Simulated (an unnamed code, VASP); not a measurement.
Sr3Bi in VASP and in the unnamed code

INCAR

```
SYSTEM = Sr3Bi
  ALGO = Fast
  EDIFF = 1E-7
  EDIFFG = -0.01
  ENCUT = 600
  GGA = PE
  IBRION = 2
  ISIF = 3
  ISMEAR = 0
  LASPH = .TRUE.
  LCHARG = .FALSE.
  LREAL = .FALSE.
  LWAVE = .FALSE.
  NELM = 80
  NSW = 100
  PREC = Accurate
  SIGMA = 0.1
```

KPOINTS

```
k-points
0
G
  10 10 10
  0 0 0
```

File POSCAR:

```
Sr3Bi
1.0
    0.0000000000      4.3949434860      4.3949434860
    4.3949434860      0.0000000000      4.3949434860
    4.3949434860      4.3949434860      0.0000000000
Sr Bi
3 1
Direct
    0.2500000000      0.2500000000      0.2500000000
    0.7500000000      0.7500000000      0.7500000000
    0.5000000000      0.5000000000      0.5000000000
    0.0000000000      0.0000000000      0.0000000000
```

Input for the unnamed code:

```yaml
crystal:
  lattice:
    - [0.0, 4.394943486, 4.394943486]
    - [4.394943486, 0.0, 4.394943486]
    - [4.394943486, 4.394943486, 0.0]
  atoms:
    - { symbol: Sr, position: [0.25, 0.25, 0.25] }
    - { symbol: Sr, position: [0.75, 0.75, 0.75] }
    - { symbol: Sr, position: [0.5, 0.5, 0.5] }
    - { symbol: Bi, position: [0.0, 0.0, 0.0] }
basis:
  ecutwfc: 420
kpoints:
  mp_grid: { grid: [10, 10, 10] }
hamiltonian:
  xc: pbe
scf:
  occupations: { method: gaussian, width: 0.1 }
output:
  forces: true
  stress: true
  eigenvalues: true
relax:
  adjacent_minimum: "off"
  f_tol: 0.01
  max_steps: 80
  cell: { stress_tol: 0.05 }
```

Change from the starting cell: species swapped into the Na3Ag type (Fm-3m, No. 225).

Alike in both runs: task relaxation of cell and atoms; functional PBE; k mesh 10 × 10 × 10; occupations gaussian, width 0.1 eV; no spin polarisation.

|  | VASP | unnamed code |
| --- | --- | --- |
| version | VASP 6.6.1 | unnamed code |
| potentials or method | VASP PAW PBE potentials, release 64 (Sr_sv, Bi_d) | scalar-relativistic, plane waves, PAW |
| plane-wave cutoff (eV) | 600 | 420 |
| valence electrons in the cell | 45 | 45 |

```csv
,VASP,unnamed code,unnamed code less VASP
"gap on the k mesh at the Fermi level, each at its own relaxed structure (eV)",none,none,-
relaxed volume (Å³/atom),42.45,42.45,0.000
relaxed length of the cell vector where the two differ most in proportion (Å),6.215,6.215,0.0000
```

A gap of «none» marks a metal or a gap that the smearing closes.

Spin-orbit coupling is off throughout. Noted on VASP's run: the relaxation stopped at its first step, so nothing moved.

How long it took:

- unnamed code: 26 s of wall time on 1 thread of an Arm Neoverse V1, started by `dft run input.yaml --threads 1 --pin off --max-ram 2560MiB --backend cpu --events-out ev --progress --plain --runs-dir out`.

Each run was timed once on a shared host, so it is rough. The unnamed code's time covers its whole relaxation, of 2 steps. The unnamed code was a development build. These times show the scale of the cost.
